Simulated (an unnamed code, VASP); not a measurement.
# La2AsN in VASP and in the unnamed code

```xyz
4
Lattice="4.0311 0.0000 0.0000 0.0000 4.0311 0.0000 0.0000 0.0000 5.7231" Properties=species:S:1:pos:R:3 pbc="T T T"
N     0.0000    0.0000    0.0000
La    0.0000    0.0000    2.8616
La    2.0155    2.0155    0.0000
As    2.0155    2.0155    2.8616
```

Alike in both runs: task single point; functional PBE; k mesh 6 × 6 × 4; occupations fermi-dirac, width 0.02 eV; no spin polarisation.

```csv
,VASP,unnamed code
version,VASP 6.6.1,unnamed code
potentials or method,"VASP PAW PBE potentials, release 64 (N, La, As)","plane waves, PAW"
plane-wave cutoff (eV),600,420
valence electrons in the cell,32,42
```

The unnamed code gave:

- pressure (GPa): 5.5

Question: What did VASP give for the same quantities?

Answer: Pressure (GPa): 5.4.

VASP's potentials hold 32 valence electrons a cell and the unnamed code's 42, so a difference there can come from the potentials and not from the codes.

Spin-orbit coupling is off throughout.

How long it took:

|  | VASP | unnamed code |
| --- | --- | --- |
| wall time | not given | 2.7 s |
| run on | 1 core | 2 threads |
| processor | Intel Xeon 6975P-C (Granite Rapids) | Arm Neoverse V2 |
| launch command | `mpirun -np 1 vasp_std > vasp.out` | `dft run input.yaml --threads 2 --pin off --max-ram 2764MiB --backend cpu --events-out ev --progress --plain --runs-dir out` |

Each run was timed once on a host shared with other jobs, which can slow it. A run may also have computed things that aren't shown. The unnamed code was a development build.
